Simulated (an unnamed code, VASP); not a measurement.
## Sn3TeO2: VASP beside the unnamed code

```
CELL_PARAMETERS angstrom
4.85107 0.00000 0.00000
-2.42553 4.20115 0.00000
0.00000 0.00000 6.39309
ATOMIC_POSITIONS crystal
Sn 0.00000 0.00000 0.50000
Sn 0.33333 0.66667 0.00000
Sn 0.33333 0.66667 0.50000
Te 0.00000 0.00000 0.00000
O 0.66667 0.33333 0.27724
O 0.66667 0.33333 0.72276
```

Change from the starting cell: species swapped into the Ce2CoSi3 type (P-6m2, No. 187).

Alike in both runs: functional PBE; k mesh 6 × 6 × 2; occupations gaussian, width 0.1 eV; no spin polarisation.

The unnamed code relaxed the structure, and its values are those at the end. VASP's run is a single point on that final structure, the one shown.

|  | VASP | unnamed code |
| --- | --- | --- |
| version | VASP 6.6.1 | unnamed code |
| potentials or method | VASP PAW PBE potentials, release 64 (Sn_d, Te, O) | scalar-relativistic, plane waves, PAW |
| plane-wave cutoff (eV) | 520 | 420 |
| valence electrons in the cell | 60 | 70 |

```csv
,VASP,unnamed code,unnamed code less VASP
gap on the k mesh at the Fermi level (eV),none,none,-
pressure (GPa),-0.1,0.0,+0.06
```

A gap of «none» marks a metal or a gap that the smearing closes. VASP's potentials hold 60 valence electrons a cell and the unnamed code's 70, so a difference there can come from the potentials and not from the codes.

The k mesh is coarse, so the values compare programs but aren't converged. Spin-orbit coupling is off throughout.

Cost of the runs:

|  | VASP | unnamed code |
| --- | --- | --- |
| wall time | not given | 85 s |
| run on | 1 core | 1 thread |
| processor | virtual AMD Turin | Arm Neoverse V2 |
| launch command | `mpirun -np 1 vasp_std > vasp.out` | `dft run input.yaml --threads 1 --pin off --max-ram 2560MiB --backend cpu --events-out ev --progress --plain --runs-dir out` |

Each run was timed once on a shared host, so it is rough. The unnamed code's time covers its whole relaxation, of 12 steps. The unnamed code was a development build. These times show the scale of the cost.
